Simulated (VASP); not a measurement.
Set up this calculation in VASP 6.6.1, as the native input.

- Task: single point
- Functional: PBE
- Dispersion: D3(BJ)
- Potentials or basis: VASP PAW PBE potentials, release 64 (Se, Mo_sv)
- Cutoff: 400 eV
- k mesh: 9 × 9 × 1
- Occupations: gaussian, width 0.02 eV
- Spin: no spin polarisation
- Dipole correction: yes
- Further INCAR settings: ALGO = Normal; EDIFF = 1e-06; NBANDS = 20; NELMDL = -8

The structure of MoSe2 lies in POSCAR:

```
MoSe2
1.0
    3.3700000000      0.0000000000      0.0000000000
   -1.6850000000      2.9185056108      0.0000000000
    0.0000000000      0.0000000000     32.6832869434
Se Mo
2 1
Direct
    0.3333333333      0.6666666667      0.4487391438
    0.3333333333      0.6666666667      0.5512380144
    0.0000000000      0.0000000000      0.4999876484
```

The input as run:

INCAR

```
PREC = Accurate
ENCUT = 400
EDIFF = 1E-6
ISMEAR = 0
SIGMA = 0.02
LREAL = False
LASPH = True
NELM = 120
ALGO = Normal
ISIF = 2
LWAVE = False
LCHARG = True
LDIPOL = True
IDIPOL = 3
DIPOL = 0.5 0.5 0.500
GGA = PE
IVDW = 12
LELF = True
LVHAR = True
LVACPOTAV = True
NBANDS = 20
GGA_COMPAT = False
NELMDL = -8
```

KPOINTS

```
regular mesh
0
Gamma
  9 9 1
```

Potentials or basis: VASP PAW PBE potentials, release 64 (Se, Mo_sv).

Run with:

```console
$ cat potpaw_PBE.64/Se/POTCAR potpaw_PBE.64/Mo_sv/POTCAR > POTCAR
$ mpirun -np 1 vasp_std > vasp.out
```

It gave:

The largest force is 0.432 eV/Å, the band gap on the k mesh is 1.33 eV and the dispersion energy per atom is -0.329 eV. The ionisation potential of the upper face is 5.35 eV.

Run time: 69 s on 1 thread of Intel(R) Xeon(R) Platinum 8559C (Emerald Rapids) (shared host), peak memory 0.36 GiB.
